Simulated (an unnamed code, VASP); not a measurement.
## Two plane-wave programs on BeCdS4

```
CELL_PARAMETERS angstrom
2.54312 -4.21907 0.00000
2.54312 4.21907 0.00000
0.00000 0.00000 6.38314
ATOMIC_POSITIONS crystal
Be 0.50000 0.50000 0.50000
Cd 0.00000 0.00000 0.00000
S 0.81707 0.55503 0.73875
S 0.18293 0.44497 0.73875
S 0.44497 0.18293 0.26125
S 0.55503 0.81707 0.26125
```

Change from the starting cell: species swapped into the RbBH4 type (C222, No. 21).

Alike in both runs: functional PBE; k mesh 4 × 4 × 4; occupations gaussian, width 0.2 eV; no spin polarisation.

The unnamed code relaxed the structure, and its values are those at the end. VASP's run is a single point on that final structure, the one shown.

|  | VASP | unnamed code |
| --- | --- | --- |
| version | VASP 6.6.1 | unnamed code |
| potentials or method | VASP PAW PBE potentials, release 64 (Be, Cd_sv_GW, S) | scalar-relativistic, plane waves, PAW |
| plane-wave cutoff (eV) | 630 | 420 |
| valence electrons in the cell | 46 | 46 |

The unnamed code gave:

- gap on the k mesh at the Fermi level (eV): 0.76
- least direct gap on the mesh (eV): 0.96
- pressure (GPa): 0.1
- rms of the force components (eV/Å): 0.024

Problem. Estimate VASP's values.

Solution. gap on the k mesh at the Fermi level (eV): 0.79; least direct gap on the mesh (eV): 0.99; pressure (GPa): -0.1; rms of the force components (eV/Å): 0.050.

The functional is the same, so the differences come from potentials, cutoffs and numerics.

Time and hardware:

- unnamed code: 106 s of wall time on 1 thread of an Arm Neoverse V2, started by `dft run input.yaml --threads 1 --pin off --max-ram 2560MiB --backend cpu --events-out ev --progress --plain --runs-dir out`.

Each run was timed once on a shared host, so it is rough. The unnamed code's time covers its whole relaxation, of 14 steps. The unnamed code was a development build. These times show the scale of the cost.
